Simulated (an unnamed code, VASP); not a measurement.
V3F: VASP beside the unnamed code

```
CELL_PARAMETERS angstrom
2.63915 4.57115 0.00000
-2.63915 4.57115 0.00000
0.00000 -3.04743 4.87326
ATOMIC_POSITIONS crystal
F 0.00000 0.00000 0.00000
F 0.50000 0.50000 0.50000
V 0.59000 0.91000 0.75000
V 0.25000 0.59000 0.75000
V 0.91000 0.25000 0.75000
V 0.41000 0.09000 0.25000
V 0.75000 0.41000 0.25000
V 0.09000 0.75000 0.25000
```

Alike in both runs: task single point; functional PBE; k mesh 4 × 4 × 4; occupations gaussian, width 0.0143 eV; no spin polarisation; Hubbard terms V d U = 3.0 eV.

```csv
,VASP,unnamed code
version,VASP 6.6.1,unnamed code
potentials or method,"VASP PAW PBE potentials, release 64 (F, V_sv), cutoff 520 eV",PAW plane waves
valence electrons in the cell,92,92
```

The unnamed code gave:

* gap on the k mesh at the Fermi level (eV): none
* pressure (GPa): -8.0
* traceless stress, the component that is largest in VASP (GPa): 12.68
* rms of the force components (eV/Å): 0.414

Problem. Estimate VASP's values.

Solution. gap on the k mesh at the Fermi level (eV): none; pressure (GPa): -13.2; traceless stress, the component that is largest in VASP (GPa): 5.38; rms of the force components (eV/Å): 0.409.

The programs project onto different local orbitals, so the same U acts differently, and such runs can settle in different states. Atom by atom the forces differ by 0.005 eV/Å (rms over components). A gap of «none» marks a metal or a gap that the smearing closes. The unnamed code's warnings: filled band counts differ across k points, structure snapped to symmetry.

The k mesh is coarse, so the values compare programs but aren't converged.

Run times:

|  | VASP | unnamed code |
| --- | --- | --- |
| wall time | not given | 53 s |
| run on | 1 core | 1 thread |
| processor | Intel Xeon 6975P-C (Granite Rapids) | Intel Xeon 6975P-C (Granite Rapids) |
| launch command | `mpirun -np 1 vasp_std > vasp.out` | `dft run input.yaml --threads 1 --pin off --max-ram 2560MiB --backend cpu --events-out ev --progress --plain --runs-dir out` |

Each time is that of a single run on a host shared with other jobs, which can slow it. A time includes anything else that the run computed. The unnamed code was a development build. These times show the scale of the cost.
